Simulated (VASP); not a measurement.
Write the native input for VASP 6.6.1 that does the following.

| Property | Result |
| --- | --- |
| Task | single point |
| Functional | LDA |
| Potentials or basis | VASP PAW LDA potentials, release 64 (Ti_sv, N) |
| Cutoff | 520 eV |
| k mesh | 9 × 6 × 1 |
| Occupations | gaussian, width 0.1 eV |
| Spin | no spin polarisation |
| Dipole correction | yes |
| Further INCAR settings | ALGO = Normal; EDIFF = 1e-06; NBANDS = 48; NELMDL = -8 |

The structure of Ti6N lies in POSCAR:

```
Ti6N
1.0
    2.8641158413      0.0000000000      0.0000000000
    0.0000000000      4.5353749559      0.0000000000
    0.0000000000      0.0000000000     21.1230259963
Ti N
6 1
Direct
    0.0000000000      0.7500000000      0.1893668076
    0.5000000000      0.2500000000      0.2285088806
    0.5000000000      0.7500000000      0.3067930266
    0.0000000000      0.2500000000      0.3448230015
   -0.3083992177      0.7307768077      0.4270254561
    0.2356269487      0.2316297768      0.4728498845
    1.1666666667      0.6500000000      0.4822984671
```

One way to write it, as run:

INCAR

```
SYSTEM = Ti6N
  PREC = Accurate
  ENCUT = 520
  EDIFF = 1E-6
  ISMEAR = 0
  SIGMA = 0.1
  LREAL = .False.
  LASPH = .True.
  NELM = 120
  ALGO = Normal
  ISIF = 2
  LWAVE = .False.
  LCHARG = .True.
  LDIPOL = .True.
  IDIPOL = 3
  DIPOL = 0.5 0.5 0.350
  LELF = .True.
  LVHAR = .True.
  LVACPOTAV = .True.
  NBANDS = 48
  GGA_COMPAT = .False.
  NELMDL = -8
```

KPOINTS

```
Automatic mesh
0
Gamma
  9 6 1
  0 0 0
```

Potentials or basis: VASP PAW LDA potentials, release 64 (Ti_sv, N).

Run with:

```sh
$ cat potpaw_LDA.64/Ti_sv/POTCAR potpaw_LDA.64/N/POTCAR > POTCAR
$ mpirun -np 1 vasp_std > vasp.out
```

Results of the run:

The largest force is 1.022 eV/Å and the band gap on the k mesh is zero (an odd number of electrons rules out a gap without spin polarisation).

Wall time 25 min on 1 thread of Oxide Virtual Turin-like Processor (shared host), peak memory 0.42 GiB.
